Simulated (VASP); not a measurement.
Input of a VASP 6.6.1 run:

Contents of INCAR:

```
SYSTEM = Sn2TeAs2
PREC = Accurate
ENCUT = 500
EDIFF = 1E-6
ISMEAR = 0
SIGMA = 0.1
LREAL = .False.
LASPH = .True.
NELM = 120
ALGO = Normal
ISIF = 2
LWAVE = .False.
LCHARG = .False.
GGA = PE
NBANDS = 30
GGA_COMPAT = .False.
```

KPOINTS

```
Automatic mesh
0
Gamma
  2 4 4
  0 0 0
```

POSCAR

```
Sn2TeAs2
1.0
    8.6053692965      0.0000000000      0.0000000000
    0.0000000000      2.8956123442      2.8953802492
    0.0000000000     -2.8956123442      2.8953802492
Sn Te As
2 1 2
Direct
    0.1935192646      0.2443353144      0.2443353144
    0.8064807354      0.2443353144      0.2443353144
    0.5000000000      0.0441259424      0.0441259424
    0.1417721388      0.7489290694      0.7489290694
    0.8582278612      0.7489290694      0.7489290694
```

Potentials or basis: VASP PAW PBE potentials, release 64 (Sn_d, Te, As).

Launch:

```sh
$ cat potpaw_PBE.64/Sn_d/POTCAR potpaw_PBE.64/Te/POTCAR potpaw_PBE.64/As/POTCAR > POTCAR
$ mpirun -np 1 vasp_std > vasp.out
```

Task: Estimate the band gap on the k mesh.

Result: Zero (bands 22 and 23 overlap by 2.14 eV).

Task: Predict the pressure.

Result: 0.0 GPa.

Task: Predict the largest force.

Result: 0.144 eV/Å.

Stress tensor (GPa, compression positive):
```
 0.05  0.00  0.00
 0.00  0.11  0.00
 0.00  0.00 -0.03
```

Caveat: the k points lie up to 0.38 Å⁻¹ apart, too coarse for converged energies and pressures of a metal; spin-orbit coupling is left out, which moves the levels of the heavy elements.

Run time: the PBE single point behind this (5 atoms in its input) needed 52 s (wall time) on one MPI rank of Intel Xeon 8481C. The host was shared, so the time is rough.
